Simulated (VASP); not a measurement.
A run of VASP 6.6.1:

POSCAR

```
BaZrO3
1.0
    4.2053517891      0.0000000000      0.0000000000
    0.0000000000      4.2053517891      0.0000000000
    0.0000000000      0.0000000000      4.2053517891
Ba Zr O
1 1 3
Direct
    0.0000000000      0.0000000000      0.0000000000
    0.5000000000      0.5000000000      0.5000000000
    0.0000000000      0.5000000000      0.5000000000
    0.5000000000      0.0000000000      0.5000000000
    0.5000000000      0.5000000000      0.0000000000
```

Contents of INCAR.step1:

```
SYSTEM = BaZrO3
  PREC = Accurate
  ENCUT = 520
  ISMEAR = 0
  SIGMA = 0.01
  LREAL = .FALSE.
  LASPH = .TRUE.
  NELM = 80
  NBANDS = 28
  GGA = PE
  ALGO = Normal
  EDIFF = 1E-4
  LWAVE = .TRUE.
  LCHARG = .FALSE.
```

The input INCAR.step2:

```
SYSTEM = BaZrO3
  PREC = Accurate
  ENCUT = 520
  EDIFF = 1E-6
  ISMEAR = 0
  SIGMA = 0.01
  LREAL = .FALSE.
  LASPH = .TRUE.
  NELM = 80
  ALGO = Normal
  ISIF = 2
  LWAVE = .FALSE.
  LCHARG = .FALSE.
  METAGGA = R2SCAN
  LMIXTAU = .TRUE.
  NBANDS = 28
  ISTART = 1
```

File KPOINTS:

```
regular mesh
0
G
  6 6 6
  0 0 0
```

Potentials or basis: VASP PAW PBE potentials, release 64 (Ba_sv, Zr_sv, O).

The run is started by

```bash
$ cat potpaw_PBE.64/Ba_sv/POTCAR potpaw_PBE.64/Zr_sv/POTCAR potpaw_PBE.64/O/POTCAR > POTCAR
$ cp INCAR.step1 INCAR
$ mpirun -np 1 vasp_std > vasp.out
$ cp INCAR.step2 INCAR
$ mpirun -np 1 vasp_std > vasp.out
```

Hardware: 1 thread of Intel(R) Xeon(R) Platinum 8488C (Sapphire Rapids) (shared host).

Question: Estimate the wall time of this run.

Answer: Wall time 63 s on 1 thread of Intel(R) Xeon(R) Platinum 8488C (Sapphire Rapids), on a shared host, peak memory 0.21 GiB. Counts: k points 20.
